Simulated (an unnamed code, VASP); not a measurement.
**CsCl in VASP and in the unnamed code**

Contents of INCAR:

```
  PREC = Accurate
  ENCUT = 500
  EDIFF = 1E-6
  ISMEAR = 0
  SIGMA = 0.1
  LREAL = F
  LASPH = T
  NELM = 120
  ALGO = Normal
  ISIF = 2
  LWAVE = F
  LCHARG = F
  GGA = PS
  NBANDS = 15
  GGA_COMPAT = F
```

File KPOINTS:

```
regular mesh
0
Gamma
  4 4 4
```

The input POSCAR:

```
CsCl
1.0
    4.3052936730      0.0000000000      0.0000000000
    0.0000000000      4.3052936730      0.0000000000
    0.0000000000      0.0000000000      4.3052936730
Cs Cl
1 1
Direct
    0.0000000000      0.0000000000      0.0000000000
    0.5000000000      0.5000000000      0.5000000000
```

Input for the unnamed code:

```yaml
crystal:
  lattice:
    - [4.305293673, 0.0, 0.0]
    - [0.0, 4.305293673, 0.0]
    - [0.0, 0.0, 4.305293673]
  atoms:
    - { symbol: Cs, position: [0.0, 0.0, 0.0] }
    - { symbol: Cl, position: [0.5, 0.5, 0.5] }
basis:
  ecutwfc: 420
kpoints:
  mp_grid: { grid: [4, 4, 4] }
hamiltonian:
  xc: pbesol
scf:
  occupations: { method: gaussian, width: 0.1 }
output:
  forces: true
  stress: true
  eigenvalues: true
```

Alike in both runs: task single point; functional PBEsol; k mesh 4 × 4 × 4; occupations gaussian, width 0.1 eV; no spin polarisation.

```csv
,VASP,unnamed code
version,VASP 6.6.1,unnamed code
potentials or method,"VASP PAW PBE potentials, release 64 (Cs_sv, Cl), cutoff 500 eV","scalar-relativistic, plane waves, PAW"
valence electrons in the cell,16,16
```

|  | VASP | unnamed code | unnamed code less VASP |
| --- | --- | --- | --- |
| gap on the k mesh at the Fermi level (eV) | 4.53 | 4.54 | +0.008 |
| least direct gap on the mesh (eV) | 4.53 | 4.54 | +0.008 |
| pressure (GPa) | -2.0 | -2.0 | 0.00 |

VASP's potentials were made for PBE, not for PBEsol.

Spin-orbit coupling is off throughout.

Time and hardware:

|  | VASP | unnamed code |
| --- | --- | --- |
| wall time | not given | 1.9 s |
| run on | 1 core | 1 thread |
| processor | Intel Xeon 8259CL | not recorded |
| launch command | `mpirun -np 1 vasp_std > vasp.out` | `dft run input.yaml --threads 1 --pin off --max-ram 1331MiB --backend cpu --events-out ev --progress --plain --runs-dir out` |

Each time is that of a single run on a shared host, so it is rough. A run may also have computed things that aren't shown. The unnamed code was a development build. These times show the scale of the cost.
